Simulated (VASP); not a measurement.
# SiC (P6_3mc) in VASP: G0W0 quasiparticle levels with PBE

Aim: the G0W0 quasiparticle levels of SiC with PBE.

All numbers are computed with VASP 6.6.1; they aren't measurements. Logs are shortened: lines on timing, memory, paths and dates and some standing lists are left out, and cuts for length are marked.

## Step 1: The cell of the first run

It takes space group P6_3mc (No. 186, hexagonal). The conventional cell has a = 3.075 Å, b = 3.075 Å, c = 5.048 Å, α = 90.00°, β = 90.00°, γ = 120.00°. Within 2.5 Å of Si (site symmetry 3m) lie 4 C at 1.88 to 1.90 Å. C (site symmetry 3m) has 4 Si at 1.88 to 1.90 Å within 2.5 Å.

## Step 2: G0W0 quasiparticle levels, PBE

Contents of POSCAR:

```
SiC
1.0
    3.0753564068      0.0000000000      0.0000000000
   -1.5376782034      2.6633367739      0.0000000000
    0.0000000000      0.0000000000      5.0481087035
Si C
2 2
Direct
    0.3333333333      0.6666666667      0.4995917768
    0.6666666667      0.3333333333      0.9995917768
    0.3333333333      0.6666666667      0.8754082232
    0.6666666667      0.3333333333      0.3754082232
```

Contents of INCAR.step1:

```
SYSTEM = SiC
ALGO     = Normal         ! electronic algorithm
EDIFF    = 1E-8           ! SCF threshold, eV
ENCUT    = 500            ! plane-wave cutoff, eV
GGA      = PE             ! functional
ISMEAR   = 0              ! smearing method
LASPH    = .True.         ! aspherical terms in the spheres
LCHARG   = .False.        ! write CHGCAR
LREAL    = .False.        ! projectors in reciprocal space
LWAVE    = .True.         ! write WAVECAR
NELM     = 80             ! most SCF steps
PREC     = Accurate       ! precision mode
SIGMA    = 0.01           ! smearing width, eV
```

Contents of INCAR.step2:

```
SYSTEM = SiC
ALGO     = Exact          ! electronic algorithm
EDIFF    = 1E-8           ! SCF threshold, eV
ENCUT    = 500            ! plane-wave cutoff, eV
GGA      = PE             ! functional
ISMEAR   = 0              ! smearing method
ISTART   = 1            
LASPH    = .True.         ! aspherical terms in the spheres
LCHARG   = .False.        ! write CHGCAR
LOPTICS  = .True.         ! frequency-dependent dielectric function
LREAL    = .False.        ! projectors in reciprocal space
LWAVE    = .True.         ! write WAVECAR
NBANDS   = 131            ! bands
NELM     = 1              ! most SCF steps
PREC     = Accurate       ! precision mode
SIGMA    = 0.01           ! smearing width, eV
```

Contents of INCAR.step3:

```
SYSTEM = SiC
ALGO     = EVGW0          ! electronic algorithm
EDIFF    = 1E-8           ! SCF threshold, eV
ENCUT    = 500            ! plane-wave cutoff, eV
ENCUTGW  = 120.0          ! cutoff of the response function
GGA      = PE             ! functional
ISMEAR   = 0              ! smearing method
ISTART   = 1            
LASPH    = .True.         ! aspherical terms in the spheres
LCHARG   = .False.        ! write CHGCAR
LREAL    = .False.        ! projectors in reciprocal space
LWAVE    = .False.        ! write WAVECAR
NBANDS   = 131            ! bands
NBANDSGW = 16           
NELMGW   = 1            
NOMEGA   = 96             ! frequency points
OMEGAMAX = 20           
PREC     = Accurate       ! precision mode
PRECFOCK = Fast         
SIGMA    = 0.01           ! smearing width, eV
```

Contents of KPOINTS:

```
k-points
0
Gamma
  6 6 4
  0 0 0
```

Potentials or basis: VASP PAW PBE potentials, release 64 (Si_GW, C_GW).

Started as:

```bash
> cat potpaw_PBE.64/Si_GW/POTCAR potpaw_PBE.64/C_GW/POTCAR > POTCAR
> cp INCAR.step1 INCAR
> mpirun -np 1 vasp_std > vasp.out
> cp INCAR.step2 INCAR
> mpirun -np 1 vasp_std > vasp.out
> cp INCAR.step3 INCAR
> mpirun -np 1 vasp_std > vasp.out
```

OUTCAR:

```text
SYSTEM = SiC
   EDIFF = 1E-8
   ENCUT = 500
   ENCUTGW = 120.0
   GGA = PE
   ISMEAR = 0
   ISTART = 1
   LASPH = .True.
   LREAL = .False.
   NELMGW = 1
   PREC = Accurate
   PRECFOCK = Fast

 ion  position               nearest neighbor table
   1  0.333  0.667  0.500-   4 1.88   4 1.88   4 1.88   3 1.90   2 3.09   2 3.09   2 3.09   2 3.09
                             2 3.09   2 3.09
   2  0.667  0.333  1.000-   3 1.88   3 1.88   3 1.88   4 1.90   1 3.09   1 3.09   1 3.09   1 3.09
                             1 3.09   1 3.09
   3  0.333  0.667  0.875-   2 1.88   2 1.88   2 1.88   1 1.90
   4  0.667  0.333  0.375-   1 1.88   1 1.88   1 1.88   2 1.90

  LATTYP: Found a hexagonal cell.
 ALAT       =     3.0753564068
 C/A-ratio  =     1.6414711129

  Lattice vectors:

 A1 = (   3.0753564068,   0.0000000000,   0.0000000000)
 A2 = (  -1.5376782034,   2.6633367739,   0.0000000000)
 A3 = (   0.0000000000,   0.0000000000,   5.0481087035)

Analysis of symmetry for initial positions (statically):
=====================================================================
 Subroutine PRICEL returns:
 Original cell was already a primitive cell.

 Routine SETGRP: Setting up the symmetry group for a
 hexagonal supercell.

 Subroutine GETGRP returns: Found 12 space group operations
 (whereof  6 operations were pure point group operations)
 out of a pool of 24 trial point group operations.

The static configuration has the point symmetry C_3v.
 The point group associated with its full space group is C_6v.

Analysis of symmetry for dynamics (positions and initial velocities):
=====================================================================
 Subroutine PRICEL returns:
 Original cell was already a primitive cell.

 Routine SETGRP: Setting up the symmetry group for a
 hexagonal supercell.

 Subroutine GETGRP returns: Found 12 space group operations
 (whereof  6 operations were pure point group operations)
 out of a pool of 24 trial point group operations.

The dynamic configuration has the point symmetry C_3v.
 The point group associated with its full space group is C_6v.

 Subroutine INISYM returns: Found 12 space group operations
 (whereof  6 operations are pure point group operations),
 and found     1 'primitive' translations

----------------------------------------------------------------------------------------

                                     Primitive cell

  volume of cell :      41.3476

  direct lattice vectors                    reciprocal lattice vectors
     3.075356407  0.000000000  0.000000000     0.325165564  0.187734426  0.000000000
    -1.537678203  2.663336774  0.000000000     0.000000000  0.375468852  0.000000000
     0.000000000  0.000000000  5.048108703     0.000000000  0.000000000  0.198093991

  length of vectors
     3.075356407  3.075356407  5.048108703     0.375468852  0.375468852  0.198093991

  position of ions in fractional coordinates (direct lattice)
     0.333333333  0.666666667  0.499591777
     0.666666667  0.333333333  0.999591777
     0.333333333  0.666666667  0.875408223
     0.666666667  0.333333333  0.375408223

  ion indices of the primitive-cell ions
   primitive index   ion index
                 1           1
                 2           2
                 3           3
                 4           4

----------------------------------------------------------------------------------------

 KPOINTS: k-points

Automatic generation of k-mesh.
 Grid dimensions read from file:
 generate k-points for:    6    6    4

 Generating k-lattice:

  Cartesian coordinates                     Fractional coordinates (reciprocal lattice)
     0.054194261  0.031289071  0.000000000     0.166666667 -0.000000000  0.000000000
     0.000000000  0.062578142  0.000000000     0.000000000  0.166666667  0.000000000
     0.000000000  0.000000000  0.049523498     0.000000000  0.000000000  0.250000000

  Length of vectors
     0.062578142  0.062578142  0.049523498

  Shift w.r.t. Gamma in fractional coordinates (k-lattice)
     0.000000000  0.000000000  0.000000000

 Subroutine IBZKPT returns following result:
 ===========================================

 Found     21 irreducible k-points:

 Following reciprocal coordinates:
            Coordinates               Weight
  0.000000  0.000000  0.000000      1.000000
  0.166667  0.000000  0.000000      6.000000
  0.333333  0.000000  0.000000      6.000000
  0.500000  0.000000  0.000000      3.000000
  0.166667  0.166667  0.000000      6.000000
  0.333333  0.166667  0.000000     12.000000
[... 13 lines left out ...]
  0.333333  0.166667  0.500000     12.000000
  0.333333  0.333333  0.500000      2.000000
   k-points           NKPTS =     21   k-points in BZ     NKDIM =    144   number of bands    NBANDS=    131
   number of dos      NEDOS =    301   number of ions     NIONS =      4
   total plane-waves  NPLWV =  23040
   dimension x,y,z NGX =    24 NGY =   24 NGZ =   40
   dimension x,y,z NGXF=    48 NGYF=   48 NGZF=   80
   ions per type =               2   2
   NGX,Y,Z   is equivalent  to a cutoff of  12.97, 12.97, 13.17 a.u.
   NGXF,Y,Z  is equivalent  to a cutoff of  25.95, 25.95, 26.35 a.u.
 SYSTEM =  SiC
   PREC   = accura    normal or accurate (medium, high low for compatibility)
   ISTART =      1    job   : 0-new  1-cont  2-samecut
   ICHARG =      0    charge: 1-file 2-atom 10-const
   ISPIN  =      1    spin polarized calculation?
   LNONCOLLINEAR =      F non collinear calculations
   LSORBIT =      F    spin-orbit coupling
   LASPH  =      T    aspherical Exc in radial PAW
   ENCUT  =  500.0 eV  36.75 Ry    6.06 a.u.   5.61  5.61  9.20*2*pi/ulx,y,z
   NELM   =     60;   NELMIN=  2; NELMDL=  0     # of ELM steps
   EDIFF  = 0.1E-07   stopping-criterion for ELM
   LREAL  =      F    real-space projection
   EDIFFG = 0.1E-06   stopping-criterion for IOM
   NSW    =      0    number of steps for IOM
   IBRION =     -1    ionic relax: 0-MD 1-quasi-New 2-CG
   NFREE  =      0    steps in history (QN), initial steepest desc. (CG)
   ISIF   =      0    stress and relaxation
   ISYM   =      3    0-nonsym 1-usesym 2-fastsym
   POTIM  = 0.5000    time-step for ionic-motion
   TEBEG  =    0.0;   TEEND  =   0.0 temperature during run
   PSTRESS=    0.0 pullay stress
   NELECT =      16.0000    total number of electrons
   NUPDOWN=      -1.0000    fix difference up-down
   EMIN   =  10.00;   EMAX   =-10.00  energy-range for DOS
   EFERMI =   0.00;   METHOD = LEGACY
   ISMEAR =     0;   SIGMA  =   0.01  broadening in eV -4-tet -1-fermi 0-gaus
   EFERMI_NEDOS =   21; number of points for ismear=-14 and -15
   IALGO  =     38    algorithm
   IMIX   =      4    mixing-type and parameters
     AMIX     =   0.40;   BMIX     =  1.00
     AMIX_MAG =   1.60;   BMIX_MAG =  1.00
  volume/ion in A,a.u.               =      10.34        69.76
  Fermi-wavevector in a.u.,A,eV,Ry     =   1.192975  2.254396 19.363673  1.423190
  Thomas-Fermi vector in A             =   2.329001
   LORBIT       =      0    0 simple, 1 ext, 2 COOP (PROOUT), +10 PAW based schemes
   GGA     = PE    functional components
   LHFCALC =     T    Hartree Fock is set to
   PRECFOCK=fast      Normal, Fast or Accurate (Low or Medium for compatibility)
   ENCUT4O =  -1.0   cutoff for four orbital integrals eV
   NKREDX  =     1    reduce k-point grid by
   NKREDY  =     1    reduce k-point grid by
   NKREDZ  =     1    reduce k-point grid by
   AEXX    =    1.0000 exact exchange contribution
   HFSCREEN=    0.0000 screening length (either q_TF or 0.3 A-1)
   HFSCREENC=   0.0000 screening length for correlation (either q_TF or 0.3 A-1)
   ENCUTFOCK=  -1.0 apply spherical cutoff to Coloumb kernel
   IVDW    =     0    specifies the selected vdW correction
   LEPSILON=     F    determine dielectric tensor
   LRPA    =     F    only Hartree local field effects (RPA)
   LRPAFORCE           =     F    calculate RPA forces
   ENCUTGW             = 120.0    cutoff for response function in eV
   ENCUTGWSOFT         =  96.0    soft cutoff for Coulomb kernel in GW response function in eV
   ENCUTLF             =  -1.0    cutoff for local field effects
   NELMGW              =     1    number of iterations in solving QP/BSE equation
   NELMHF              =     1    number of iterations in the inner HF iteration
   NKREDLFX            =     1    NKREDLFY  =   1   NKREDLFZ  =   1
 non-spin polarized calculation
 Gauss-broadening in eV      SIGMA  =   0.01
  energy-cutoff  :      500.00
  volume of cell :       41.35
 maximum number of plane-waves:      1099
 NGX is ok and might be reduce to    24
   NGX = 11   NGY = 11   NGZ = 19
 maximum number of plane-waves:       135
 NGX is ok and might be reduce to    14

 QP shifts <psi_nk| G(iteration)W_0 |psi_nk>: iteration 1
 for sc-GW calculations column KS-energies equals QP-energies in previous step
 and V_xc(KS)=  KS-energies - (<T + V_ion + V_H > + <T+V_H+V_ion>^1  + <V_x>^1)

 k-point   1 :       0.0000    0.0000    0.0000
  band No.  KS-energies  QP-energies   sigma(KS)   V_xc(KS)     V^pw_x(r,r')   Z            occupation Imag(sigma)

      1      -7.6490      -8.5788     -14.0716     -12.7527     -21.7213       0.7050       2.0000       1.2851
      2      -4.0830      -4.9109     -14.9087     -13.7858     -21.7064       0.7373       2.0000       0.8456
      3      -0.7782      -1.6214     -13.1940     -12.0437     -17.9053       0.7330       2.0000       0.3228
      4       6.6114       6.0408     -15.1030     -14.3750     -17.4579       0.7838       2.0000       0.0354
      5       6.6114       6.0408     -15.1030     -14.3750     -17.4579       0.7838       2.0000       0.0354
      6       7.8160       7.3814     -15.3575     -14.8073     -17.3237       0.7899       2.0000       0.0301
[... 8 lines left out ...]
     15      16.8796      17.5802     -10.8640     -11.7615      -5.4040       0.7806       0.0000      -0.0923
     16      19.2681      20.0061     -12.0873     -13.0744      -5.5829       0.7476       0.0000      -0.2318

 k-point   2 :       0.1667    0.0000    0.0000
  band No.  KS-energies  QP-energies   sigma(KS)   V_xc(KS)     V^pw_x(r,r')   Z            occupation Imag(sigma)

      1      -7.1699      -8.0865     -14.1117     -12.8207     -21.6287       0.7100       2.0000       1.2218
      2      -3.6802      -4.4907     -14.9990     -13.8947     -21.6862       0.7339       2.0000       0.7806
      3      -0.3423      -1.1767     -13.2757     -12.1433     -17.8221       0.7369       2.0000       0.2850
      4       4.4364       3.7292     -14.3619     -13.4406     -17.2190       0.7676       2.0000       0.0535
      5       5.9225       5.2938     -14.8050     -13.9985     -17.3025       0.7796       2.0000       0.0391
      6       6.3506       5.7851     -15.1427     -14.4172     -17.5621       0.7795       2.0000       0.0384
[... 8 lines left out ...]
     15      17.4895      18.0723     -10.5929     -11.3326      -5.2387       0.7878       0.0000      -0.0989
     16      17.8370      18.4996     -10.8233     -11.6757      -5.1362       0.7772       0.0000      -0.1299
[... 348 lines left out ...]
      5       3.8279       3.0756     -13.9309     -12.9461     -16.8796       0.7640       2.0000       0.0611
      6       3.8279       3.0756     -13.9309     -12.9461     -16.8796       0.7640       2.0000       0.0611
[... 8 lines left out ...]
     15      19.6295      20.4060     -11.7070     -12.7301      -5.4253       0.7590       0.0000      -0.2001
     16      19.6295      20.4060     -11.7070     -12.7301      -5.4253       0.7590       0.0000      -0.2001

 k-point  21 :       0.3333    0.3333    0.5000
  band No.  KS-energies  QP-energies   sigma(KS)   V_xc(KS)     V^pw_x(r,r')   Z            occupation Imag(sigma)

      1      -2.8545      -3.6242     -15.3479     -14.2904     -21.8711       0.7278       2.0000       0.6617
      2      -2.8545      -3.6242     -15.3479     -14.2904     -21.8711       0.7278       2.0000       0.6617
      3       0.1738      -0.6288     -13.6494     -12.5540     -18.0612       0.7327       2.0000       0.2386
      4       0.1738      -0.6288     -13.6494     -12.5540     -18.0612       0.7327       2.0000       0.2386
      5       2.2839       1.4626     -13.3254     -12.2298     -16.7259       0.7497       2.0000       0.0988
      6       2.2839       1.4626     -13.3254     -12.2298     -16.7259       0.7497       2.0000       0.0988
[... 8 lines left out ...]
     15      19.5790      20.1386     -10.4313     -11.1423      -4.7655       0.7869       0.0000      -0.1666
     16      19.5790      20.1386     -10.4313     -11.1423      -4.7655       0.7869       0.0000      -0.1666
```

Wall time 31 min (1 thread of Intel Xeon 8259CL, shared host); peak memory 0.7 GiB.

What came out:

```yaml
Quasiparticle_gap: 2.95 eV
Least_direct_quasiparticle_gap: 4.88 eV
Band_gap_of_the_starting_levels_on_the_mesh: 2.27 eV
Least_direct_gap_of_the_starting_levels_on_the_mesh: 3.97 eV
```

Caveat: the k points lie up to 0.39 Å⁻¹ apart; bands, screening cutoff and mesh are small and nothing is extrapolated, so the quasiparticle values aren't converged.
